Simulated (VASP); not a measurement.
Input of a VASP 6.6.1 run:

Contents of INCAR:

```
  PREC = Accurate
  ENCUT = 450
  EDIFF = 1E-7
  ISMEAR = 0
  SIGMA = 0.02
  LREAL = False
  LASPH = True
  NELM = 120
  ALGO = Normal
  ISIF = 2
  LWAVE = False
  LCHARG = False
  GGA = PS
  IBRION = 2
  NSW = 60
  EDIFFG = -0.002
  GGA_COMPAT = False
  NELMIN = 4
```

Contents of KPOINTS:

```
regular mesh
0
Gamma
  8 8 8
```

The input POSCAR:

```
GaP
1.0
   -0.0138831627      2.7059157701      2.7309993003
    2.7059157701     -0.0138831627      2.7309993003
    2.6920326074      2.6920326074      0.0000000000
Ga P
1 1
Direct
   -0.0007726324     -0.0007726324      0.0007726324
    0.2507726324      0.2507726324      0.2492273676
```

Potentials or basis: VASP PAW PBE potentials, release 64 (Ga_d, P).

The run is started by

```sh
$ cat potpaw_PBE.64/Ga_d/POTCAR potpaw_PBE.64/P/POTCAR > POTCAR
$ mpirun -np 1 vasp_std > vasp.out
```

Task: What does it give for the band gap on the k mesh?

Result: 1.41 eV (least direct gap 1.78 eV).

Task: Predict the energy gained by relaxing.

Result: 0.0 meV/atom.

Stress tensor (GPa, compression positive):
```
 0.57  0.71  0.00
 0.71  0.57  0.00
 0.00  0.00 -0.14
```

Caveat: the cell differs from its parent crystal (strained cell); the PAW data sets were made with another functional, which shifts forces and pressure a little. A k mesh can miss the band edges.

Time and hardware: the PBEsol relaxation behind this (2 atoms in its input) needed 42 s (wall time) on one MPI rank of Intel Xeon Platinum 8259CL (Skylake/Cascade Lake). The host was shared, so the time is rough.
